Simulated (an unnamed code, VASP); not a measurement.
**Two plane-wave programs on Si2Br3**

```
CELL_PARAMETERS angstrom
5.79312 0.00000 0.00000
0.00000 5.79312 0.00000
0.00000 0.00000 5.01416
ATOMIC_POSITIONS crystal
Si 0.00000 0.00000 0.50000
Si 0.50000 0.50000 0.50000
Br 0.00000 0.00000 0.00000
Br 0.00000 0.50000 0.00000
Br 0.50000 0.00000 0.00000
```

Alike in both runs: functional PBE; k mesh 4 × 4 × 4; occupations gaussian, width 0.1 eV; no spin polarisation.

The unnamed code relaxed the structure, and its values are those at the end. VASP's run is a single point on that final structure, the one shown.

```csv
,VASP,unnamed code
version,VASP 6.6.1,unnamed code
potentials or method,"VASP PAW PBE potentials, release 64 (Si, Br)","scalar-relativistic, plane waves, PAW"
plane-wave cutoff (eV),520,420
valence electrons in the cell,29,29
```

|  | VASP | unnamed code | unnamed code less VASP |
| --- | --- | --- | --- |
| gap on the k mesh at the Fermi level (eV) | none | none | - |
| pressure (GPa) | 0.0 | -0.1 | -0.02 |

A gap of «none» marks a metal or a gap that the smearing closes. With one functional, cell and mesh, what is left measures potentials, basis and numerics.

Time and hardware:

- unnamed code: 27 s of wall time on 1 thread of an Intel Xeon at 2.5 GHz (Skylake/Cascade Lake), started by `dft run input.yaml --threads 1 --pin off --max-ram 2560MiB --backend cpu --events-out ev --progress --plain --runs-dir out`.

Each time is that of a single run on a host shared with other jobs, which can slow it. The unnamed code's time covers its whole relaxation, of 3 steps. The unnamed code was a development build. These times show the scale of the cost.
